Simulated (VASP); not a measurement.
Crystal: ZrAl3B3N.

```xyz
8
Lattice="4.0983 0.0000 0.0000 -2.0491 3.5492 0.0000 0.0000 0.0000 7.3999" Properties=species:S:1:pos:R:3 pbc="T T T"
Zr    0.0000    2.3661    3.7000
Al    0.0000    0.0000    0.0000
Al    0.0000    2.3661    6.2925
Al    0.0000    2.3661    1.1074
B     0.0000    0.0000    2.6110
B     0.0000    0.0000    4.7889
B     2.0491    1.1831    0.0000
N     0.0000    0.0000    3.7000
```

The cell was generated, and may not be a known phase.

- Program: VASP 6.6.1
- Task: relaxation of cell and atoms
- Functional: PBE
- Potentials or basis: VASP PAW PBE potentials, release 64 (Zr_sv, Al, B, N)
- Cutoff: 600 eV
- k mesh: 3 × 3 × 2
- Occupations: gaussian, width 0.15 eV
- Spin: no spin polarisation

At the start: pressure 33.7 GPa; volume 13.45 Å³/atom.

Task: How do energy, volume and symmetry change on relaxing?

Result: Over 21 steps the energy falls by 1179.6 meV/atom and the volume is 12.98 Å³/atom (-3.5 %); space group P-6m2 (No. 187, to 0.1 Å) before and after.

Step by step:
```tsv
step	energy change (eV)	largest force (eV/Å)	pressure (GPa)	volume (Å³)
1	0.0000	31.2052	33.72	107.64
2	0.9124	12.4469	-1.39	149.43
3	-1.6764	6.8258	-6.93	143.85
4	-2.4274	5.0104	-9.04	141.15
5	-3.4972	2.5581	-12.73	134.63
6	-5.2853	1.9108	-16.30	121.37
7	-6.4762	3.0109	-13.65	114.56
8	-7.2119	3.0743	-8.85	111.11
9	-7.4252	2.0347	-4.89	109.38
10	-7.4345	1.4905	-3.03	108.71
11	-7.4372	1.5840	-3.71	108.95
12	-8.4415	1.0821	-3.80	105.20
13	-8.8221	1.6771	-2.01	102.71
14	-9.1545	1.2995	6.28	97.34
15	-9.2106	1.4943	3.16	99.01
16	-9.2113	1.4609	3.72	98.69
17	-9.4228	0.2036	1.48	102.31
18	-9.4269	0.2766	1.28	102.88
19	-9.4279	0.3116	-1.71	104.96
20	-9.4349	0.1328	-0.31	103.94
21	-9.4367	0.0563	-0.10	103.82
```

Final structure:
```
CELL_PARAMETERS angstrom
3.73580 0.00000 0.00000
-1.86790 3.23530 0.00000
0.00000 0.00000 8.58963
ATOMIC_POSITIONS crystal
Zr 0.33333 0.66667 0.50000
Al 0.00000 0.00000 0.00000
Al 0.33333 0.66667 0.81943
Al 0.33333 0.66667 0.18057
B 0.00000 0.00000 0.33174
B 0.00000 0.00000 0.66826
B 0.66667 0.33333 0.00000
N 0.00000 0.00000 0.50000
```

Caveat: the k points lie up to 0.65 Å⁻¹ apart in the final cell, too coarse for converged energies and pressures of a metal; a cell axis changed by over 15 % at a fixed basis, so the end point is rough; an odd number of electrons without spin polarisation forces a metal; a magnetic or distorted state may lie lower; the relaxation stopped at a loose force limit of 0.08 eV/Å, so its end isn't a converged minimum.

The PBE cell relaxation behind this (8 atoms in its input) took 9.3 min on one MPI rank of AMD EPYC 7R13 (Zen 3). The command was `mpirun -np 1 vasp_std > vasp.out`. The host was shared, so the time is rough.
